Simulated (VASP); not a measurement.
# Mg2B3 (Pm-3m) in VASP: notebook

Runs on Mg2B3. Level: PBE. Tasks: single point.

All numbers are computed with VASP 6.6.1; they aren't measurements. Logs are shortened: lines on timing, memory, paths and dates and some standing lists are left out, and cuts for length are marked.

**1. The cell of the first run**

The structure is cubic, space group Pm-3m (No. 221). The conventional cell has a = 4.039 Å, b = 4.039 Å, c = 4.039 Å, α = 90.00°, β = 90.00°, γ = 90.00°. Mg (site symmetry m-3m) has 6 B at 2.02 Å within 2.7 Å. Mg (site symmetry m-3m) has 12 B at 2.86 Å and 8 Mg at 3.50 Å within 3.8 Å. B (site symmetry 4/mmm) has 2 Mg at 2.02 Å within 2.7 Å.

The cell was generated, and may not be a known phase.

**2. Single point, PBE**

INCAR reads:

```
PREC = Accurate
ENCUT = 600
EDIFF = 1E-6
ISMEAR = 0
SIGMA = 0.1
LREAL = False
LASPH = True
NELM = 120
ALGO = Normal
ISIF = 2
LWAVE = False
LCHARG = False
GGA = PE
NBANDS = 14
GGA_COMPAT = False
```

KPOINTS reads:

```
Automatic mesh
0
Gamma
  4 4 4
```

POSCAR reads:

```
Mg2B3
1.0
    4.0388916800      0.0000000000      0.0000000000
    0.0000000000      4.0388916800      0.0000000000
    0.0000000000      0.0000000000      4.0388916800
Mg B
2 3
Direct
    0.5000000000      0.5000000000      0.5000000000
    0.0000000000      0.0000000000      0.0000000000
    0.0000000000      0.5000000000      0.5000000000
    0.5000000000      0.0000000000      0.5000000000
    0.5000000000      0.5000000000      0.0000000000
```

Potentials or basis: VASP PAW PBE potentials, release 64 (Mg, B).

Started as:

```sh
> cat potpaw_PBE.64/Mg/POTCAR potpaw_PBE.64/B/POTCAR > POTCAR
> mpirun -np 1 vasp_std > vasp.out
```

OUTCAR:

```text
PREC = Accurate
   ENCUT = 600
   EDIFF = 1E-6
   ISMEAR = 0
   LREAL = False
   LASPH = True
   NELM = 120
   ISIF = 2
   GGA = PE

 ion  position               nearest neighbor table
   1  0.500  0.500  0.500-   3 2.02   4 2.02   5 2.02   5 2.02   4 2.02   3 2.02   2 3.50   2 3.50
                             2 3.50   2 3.50   2 3.50   2 3.50   2 3.50   2 3.50
   2  0.000  0.000  0.000-   3 2.86   4 2.86   5 2.86   3 2.86   4 2.86   3 2.86   5 2.86   3 2.86
                             4 2.86   5 2.86   4 2.86   5 2.86   1 3.50   1 3.50   1 3.50   1 3.50
   3  0.000  0.500  0.500-   1 2.02   1 2.02   2 2.86   2 2.86   2 2.86   2 2.86
   4  0.500  0.000  0.500-   1 2.02   1 2.02   2 2.86   2 2.86   2 2.86   2 2.86
   5  0.500  0.500  0.000-   1 2.02   1 2.02   2 2.86   2 2.86   2 2.86   2 2.86

  LATTYP: Found a simple cubic cell.
 ALAT       =     4.0388916800

  Lattice vectors:

 A1 = (   4.0388916800,   0.0000000000,   0.0000000000)
 A2 = (   0.0000000000,   4.0388916800,   0.0000000000)
 A3 = (   0.0000000000,   0.0000000000,   4.0388916800)

Analysis of symmetry for initial positions (statically):
=====================================================================
 Subroutine PRICEL returns:
 Original cell was already a primitive cell.

 Routine SETGRP: Setting up the symmetry group for a
 simple cubic supercell.

 Subroutine GETGRP returns: Found 48 space group operations
 (whereof 48 operations were pure point group operations)
 out of a pool of 48 trial point group operations.

The static configuration has the point symmetry O_h .

Analysis of symmetry for dynamics (positions and initial velocities):
=====================================================================
 Subroutine PRICEL returns:
 Original cell was already a primitive cell.

 Routine SETGRP: Setting up the symmetry group for a
 simple cubic supercell.

 Subroutine GETGRP returns: Found 48 space group operations
 (whereof 48 operations were pure point group operations)
 out of a pool of 48 trial point group operations.

The dynamic configuration has the point symmetry O_h .

 Subroutine INISYM returns: Found 48 space group operations
 (whereof 48 operations are pure point group operations),
 and found     1 'primitive' translations

----------------------------------------------------------------------------------------

                                     Primitive cell

  volume of cell :      65.8850

  direct lattice vectors                    reciprocal lattice vectors
     4.038891680  0.000000000  0.000000000     0.247592676  0.000000000  0.000000000
     0.000000000  4.038891680  0.000000000     0.000000000  0.247592676  0.000000000
     0.000000000  0.000000000  4.038891680     0.000000000  0.000000000  0.247592676

  length of vectors
     4.038891680  4.038891680  4.038891680     0.247592676  0.247592676  0.247592676

  position of ions in fractional coordinates (direct lattice)
     0.500000000  0.500000000  0.500000000
     0.000000000  0.000000000  0.000000000
     0.000000000  0.500000000  0.500000000
     0.500000000  0.000000000  0.500000000
     0.500000000  0.500000000  0.000000000

  ion indices of the primitive-cell ions
   primitive index   ion index
                 1           1
                 2           2
                 3           3
                 4           4
                 5           5

----------------------------------------------------------------------------------------

 KPOINTS: Automatic mesh

Automatic generation of k-mesh.
 Grid dimensions read from file:
 generate k-points for:    4    4    4

 Generating k-lattice:

  Cartesian coordinates                     Fractional coordinates (reciprocal lattice)
     0.061898169  0.000000000  0.000000000     0.250000000  0.000000000  0.000000000
     0.000000000  0.061898169  0.000000000     0.000000000  0.250000000  0.000000000
     0.000000000  0.000000000  0.061898169     0.000000000  0.000000000  0.250000000

  Length of vectors
     0.061898169  0.061898169  0.061898169

  Shift w.r.t. Gamma in fractional coordinates (k-lattice)
     0.000000000  0.000000000  0.000000000

 Subroutine IBZKPT returns following result:
 ===========================================

 Found     10 irreducible k-points:

 Following reciprocal coordinates:
            Coordinates               Weight
  0.000000  0.000000  0.000000      1.000000
  0.250000  0.000000  0.000000      6.000000
  0.500000  0.000000  0.000000      3.000000
  0.250000  0.250000  0.000000     12.000000
  0.500000  0.250000  0.000000     12.000000
  0.500000  0.500000  0.000000      3.000000
  0.250000  0.250000  0.250000      8.000000
  0.500000  0.250000  0.250000     12.000000
  0.500000  0.500000  0.250000      6.000000
  0.500000  0.500000  0.500000      1.000000
   k-points           NKPTS =     10   k-points in BZ     NKDIM =     10   number of bands    NBANDS=     14
   number of dos      NEDOS =    301   number of ions     NIONS =      5
   total plane-waves  NPLWV =  32768
   dimension x,y,z NGX =    32 NGY =   32 NGZ =   32
   dimension x,y,z NGXF=    64 NGYF=   64 NGZF=   64
   ions per type =               2   3
   NGX,Y,Z   is equivalent  to a cutoff of  13.17, 13.17, 13.17 a.u.
   NGXF,Y,Z  is equivalent  to a cutoff of  26.34, 26.34, 26.34 a.u.
 SYSTEM =  unknown system
   PREC   = accura    normal or accurate (medium, high low for compatibility)
   ISTART =      0    job   : 0-new  1-cont  2-samecut
   ICHARG =      2    charge: 1-file 2-atom 10-const
   ISPIN  =      1    spin polarized calculation?
   LNONCOLLINEAR =      F non collinear calculations
   LSORBIT =      F    spin-orbit coupling
   LASPH  =      T    aspherical Exc in radial PAW
   ENCUT  =  600.0 eV  44.10 Ry    6.64 a.u.   8.07  8.07  8.07*2*pi/ulx,y,z
   NELM   =    120;   NELMIN=  2; NELMDL= -5     # of ELM steps
   EDIFF  = 0.1E-05   stopping-criterion for ELM
   LREAL  =      F    real-space projection
[... 7 lines left out ...]
   TEBEG  =    0.0;   TEEND  =   0.0 temperature during run
   PSTRESS=    0.0 pullay stress
   NELECT =      13.0000    total number of electrons
   NUPDOWN=      -1.0000    fix difference up-down
   EMIN   =  10.00;   EMAX   =-10.00  energy-range for DOS
   EFERMI =   0.00;   METHOD = LEGACY
   ISMEAR =     0;   SIGMA  =   0.10  broadening in eV -4-tet -1-fermi 0-gaus
   EFERMI_NEDOS =   21; number of points for ismear=-14 and -15
   IALGO  =     38    algorithm
   IMIX   =      4    mixing-type and parameters
     AMIX     =   0.40;   BMIX     =  1.00
     AMIX_MAG =   1.60;   BMIX_MAG =  1.00
  volume/ion in A,a.u.               =      13.18        88.92
  Fermi-wavevector in a.u.,A,eV,Ry     =   0.953075  1.801051 12.358879  0.908352
  Thomas-Fermi vector in A             =   2.081697
   LORBIT       =      0    0 simple, 1 ext, 2 COOP (PROOUT), +10 PAW based schemes
   GGA     = PE    functional components
   LHFCALC =     F    Hartree Fock is set to
   AEXX    =    0.0000 exact exchange contribution
   IVDW    =     0    specifies the selected vdW correction
   LEPSILON=     F    determine dielectric tensor
   LRPA    =     F    only Hartree local field effects (RPA)
 non-spin polarized calculation
 Gauss-broadening in eV      SIGMA  =   0.10
  energy-cutoff  :      600.00
  volume of cell :       65.89
 maximum number of plane-waves:      2272
   NGX = 17   NGY = 17   NGZ = 17

 number of electron      12.9999998 magnetization

 Free energy of the ion-electron system (eV)
  ---------------------------------------------------
  ext. energy  EPLUGINS =         0.00000000
  ---------------------------------------------------
  free energy    TOTEN  =       -13.11290073 eV

  energy without entropy =      -13.10532662  energy(sigma->0) =      -13.10911368

 E-fermi :   3.6027     XC(G=0):  -9.8686

 val. band max:        3.4505428582   @ k =   0.5000   0.0000   0.0000
 cond. band min:       3.6700648010   @ k =   0.5000   0.2500   0.0000
 fundamental gap:      0.2195219428
 Fermi energy:         3.6026593610

 k-point     1 :       0.0000    0.0000    0.0000
  band No.  band energies     occupation
      1      -6.9174      2.00000
      2      -0.1658      2.00000
      3      -0.1658      2.00000
      4       0.4913      2.00000
      5       0.4913      2.00000
      6       0.4913      2.00000
      7       5.7988      0.00000
      8       6.0337      0.00000
      9       6.0337      0.00000
     10       6.0337      0.00000
     11       7.0605      0.00000
     12       7.0605      0.00000
     13       7.0605      0.00000
     14      11.8748      0.00000

 k-point     2 :       0.2500    0.0000    0.0000
  band No.  band energies     occupation
      1      -6.4454      2.00000
      2      -2.5307      2.00000
      3       0.0666      2.00000
      4       0.8977      2.00000
      5       0.8977      2.00000
      6       2.4244      2.00000
      7       4.8487      0.00000
      8       4.8487      0.00000
      9       5.0046      0.00000
     10       5.8711      0.00000
     11       6.8465      0.00000
     12       6.8465      0.00000
     13       7.4635      0.00000
     14      11.9613      0.00000

 k-point     3 :       0.5000    0.0000    0.0000
  band No.  band energies     occupation
      1      -5.4610      2.00000
      2      -4.3328      2.00000
      3       0.3589      2.00000
      4       1.6039      2.00000
      5       1.6039      2.00000
      6       3.4505      1.96854
      7       3.4505      1.96854
      8       4.1345      0.00000
      9       4.1612      0.00000
     10       4.2199      0.00000
     11       6.9507      0.00000
     12       6.9507      0.00000
     13      10.1234      0.00000
     14      10.1933      0.00000

 k-point     4 :       0.2500    0.2500    0.0000
  band No.  band energies     occupation
      1      -5.9766      2.00000
      2      -2.4095      2.00000
      3      -1.7861      2.00000
      4       1.3089      2.00000
      5       1.4888      2.00000
      6       2.5934      2.00000
      7       3.7885      0.00860
      8       4.7597      0.00000
      9       5.6446      0.00000
     10       5.6723      0.00000
     11       5.7911      0.00000
     12       7.2422      0.00000
     13       8.5163      0.00000
     14      11.4800      0.00000

 k-point     5 :       0.5000    0.2500    0.0000
  band No.  band energies     occupation
      1      -4.9904      2.00000
      2      -3.9300      2.00000
      3      -1.4312      2.00000
      4       0.7422      2.00000
      5       2.0462      2.00000
      6       2.3812      2.00000
      7       3.6701      0.34046
      8       4.4486      0.00000
      9       5.1160      0.00000
     10       5.5549      0.00000
     11       6.1775      0.00000
     12       7.0613      0.00000
     13       9.6183      0.00000
     14      10.5579      0.00000

 k-point     6 :       0.5000    0.5000    0.0000
  band No.  band energies     occupation
      1      -3.8642      2.00000
      2      -3.2820      2.00000
      3      -3.2820      2.00000
      4      -0.8238      2.00000
      5       2.9810      2.00000
      6       2.9966      2.00000
      7       3.9319      0.00000
      8       3.9319      0.00000
      9       4.7878      0.00000
     10       4.7878      0.00000
     11       6.4205      0.00000
     12       8.4880      0.00000
     13       8.8221      0.00000
     14       9.3958      0.00000

 k-point     7 :       0.2500    0.2500    0.2500
  band No.  band energies     occupation
      1      -5.5112      2.00000
      2      -2.0542      2.00000
      3      -2.0542      2.00000
      4      -0.5477      2.00000
      5       2.3316      2.00000
      6       2.3316      2.00000
      7       3.2108      2.00000
      8       4.3553      0.00000
      9       4.3553      0.00000
     10       7.1247      0.00000
     11       7.4018      0.00000
     12       7.4018      0.00000
     13       8.1719      0.00000
     14      10.0542      0.00000

 k-point     8 :       0.5000    0.2500    0.2500
  band No.  band energies     occupation
      1      -4.5231      2.00000
      2      -3.5374      2.00000
      3      -1.5060      2.00000
      4       0.0374      2.00000
      5       0.9950      2.00000
      6       1.1266      2.00000
      7       3.0865      2.00000
      8       4.6028      0.00000
      9       5.8130      0.00000
     10       7.0314      0.00000
     11       7.1955      0.00000
     12       7.2808      0.00000
     13       7.4474      0.00000
     14      12.0900      0.00000

 k-point     9 :       0.5000    0.5000    0.2500
  band No.  band energies     occupation
      1      -3.3889      2.00000
      2      -2.9096      2.00000
      3      -2.9096      2.00000
      4      -0.4661      2.00000
      5       0.3356      2.00000
      6       1.4796      2.00000
      7       1.4796      2.00000
      8       5.4401      0.00000
      9       5.7399      0.00000
     10       6.4719      0.00000
     11       7.3519      0.00000
     12       7.3519      0.00000
     13       8.5701      0.00000
     14      13.0935      0.00000

 k-point    10 :       0.5000    0.5000    0.5000
  band No.  band energies     occupation
      1      -2.3123      2.00000
      2      -2.3123      2.00000
      3      -2.3123      2.00000
      4      -1.5279      2.00000
      5       0.0185      2.00000
      6       0.0185      2.00000
      7       0.0185      2.00000
      8       4.2269      0.00000
      9       6.5246      0.00000
     10       6.5246      0.00000
     11       8.6561      0.00000
     12       8.6561      0.00000
     13       8.6561      0.00000
     14      14.9278      0.00000

------------------------ aborting loop because EDIFF is reached ----------------------------------------

  FORCE on cell =-STRESS in cart. coord.  units (eV):
  Direction    XX          YY          ZZ          XY          YZ          ZX
  --------------------------------------------------------------------------------------
  -------------------------------------------------------------------------------------
  Total        5.4655761      5.4655761      5.4655761      0.0000000      0.0000000     -0.0000000
  in kB      132.9106888    132.9106888    132.9106888      0.0000000      0.0000000     -0.0000000
  external PRESSURE =     132.9106888 kB  Pullay stress =       0.0000000 kB

 VOLUME and BASIS-vectors are now :
 -----------------------------------------------------------------------------
  energy-cutoff  :      600.00
  volume of cell :       65.89
      direct lattice vectors                 reciprocal lattice vectors
     4.038891680  0.000000000  0.000000000     0.247592676  0.000000000  0.000000000
     0.000000000  4.038891680  0.000000000     0.000000000  0.247592676  0.000000000
     0.000000000  0.000000000  4.038891680     0.000000000  0.000000000  0.247592676

 POSITION                                       TOTAL-FORCE (eV/Angst)
 -----------------------------------------------------------------------------------
      2.01945      2.01945      2.01945         0.000000      0.000000      0.000000
      0.00000      0.00000      0.00000         0.000000      0.000000      0.000000
      0.00000      2.01945      2.01945         0.000000      0.000000      0.000000
      2.01945      0.00000      2.01945         0.000000      0.000000      0.000000
      2.01945      2.01945      0.00000         0.000000      0.000000      0.000000
 -----------------------------------------------------------------------------------
    total drift:                                0.000000     -0.000000     -0.000000

  FREE ENERGIE OF THE ION-ELECTRON SYSTEM (eV)
  ---------------------------------------------------
  free  energy   TOTEN  =       -13.1129007331 eV

  energy  without entropy=      -13.1053266239  energy(sigma->0) =      -13.10911368
```

Wall time 15 s (1 thread of Intel Xeon 8259CL, shared host); peak memory 0.18 GiB.

Results:

```
Free energy            : -13.1129 eV
Pressure               : 13.3 GPa
Band gap on the k mesh : zero (an odd number of electrons rules out a gap without spin polarisation)
```

Caveat: the k points lie up to 0.39 Å⁻¹ apart, too coarse for converged energies and pressures of a metal; an odd number of electrons without spin polarisation forces a metal; a magnetic or distorted state may lie lower.

**3. Single point, PBE**

This run uses another cell than the first one, of 15.85 Å³/atom.

INCAR reads:

```
ALGO     = Normal         # electronic algorithm
EDIFF    = 1E-6           # SCF threshold, eV
ENCUT    = 600            # plane-wave cutoff, eV
GGA      = PE             # functional
GGA_COMPAT= False        
ISIF     = 2              # what is computed and relaxed
ISMEAR   = 0              # smearing method
LASPH    = True           # aspherical terms in the spheres
LCHARG   = False          # write CHGCAR
LREAL    = False          # projectors in reciprocal space
LWAVE    = False          # write WAVECAR
NBANDS   = 14             # bands
NELM     = 120            # most SCF steps
PREC     = Accurate       # precision mode
SIGMA    = 0.1            # smearing width, eV
```

KPOINTS reads:

```
k-points
0
Gamma
  4 4 4
```

POSCAR, as its differences from that of step 2:

```diff
@@ -2,5 +2,5 @@
 1.0
-    4.0388916800      0.0000000000      0.0000000000
-    0.0000000000      4.0388916800      0.0000000000
-    0.0000000000      0.0000000000      4.0388916800
+    4.2952927650      0.0000000000      0.0000000000
+    0.0000000000      4.2952927650      0.0000000000
+    0.0000000000      0.0000000000      4.2952927650
 Mg B
```

Potentials or basis: VASP PAW PBE potentials, release 64 (Mg, B).

Started as:

```sh
> cat potpaw_PBE.64/Mg/POTCAR potpaw_PBE.64/B/POTCAR > POTCAR
> mpirun -np 1 vasp_std > vasp.out
```

Wall time 23 s (1 thread of Intel Xeon 8259CL, shared host); peak memory 0.2 GiB.

The run converged. Its results:

| Item | Value |
| --- | --- |
| Free energy | -13.5902 eV |
| Pressure | 0.2 GPa |
| Band gap on the k mesh | zero (an odd number of electrons rules out a gap without spin polarisation) |

Levels at points of the mesh, in eV from the Fermi level:
| k point | band 2 | band 3 | band 4 | band 5 | band 6 | band 7 | band 8 | band 9 | band 10 | band 11 |
| --- | --- | --- | --- | --- | --- | --- | --- | --- | --- | --- |
| (0.00, 0.00, 0.00) | -3.90 | -3.90 | -2.61 | -2.61 | -2.61 | 1.39 | 2.21 | 2.21 | 2.21 | 2.93 |
| (0.50, 0.00, 0.00) | -7.18 | -3.55 | -1.66 | -1.66 | 0.01 | 0.07 | 0.07 | 0.41 | 0.71 | 2.91 |
| (0.50, 0.50, 0.00) | -6.37 | -6.37 | -3.73 | -0.87 | -0.54 | 0.52 | 0.52 | 0.90 | 0.90 | 2.52 |
| (0.50, 0.50, 0.50) | -5.68 | -5.68 | -4.58 | -2.88 | -2.88 | -2.88 | 0.27 | 2.60 | 2.60 | 4.35 |

Caveat: the k points lie up to 0.37 Å⁻¹ apart, too coarse for converged energies and pressures of a metal; an odd number of electrons without spin polarisation forces a metal; a magnetic or distorted state may lie lower.

The gap in the log of VASP goes by the Fermi energy; the results here count the filled bands.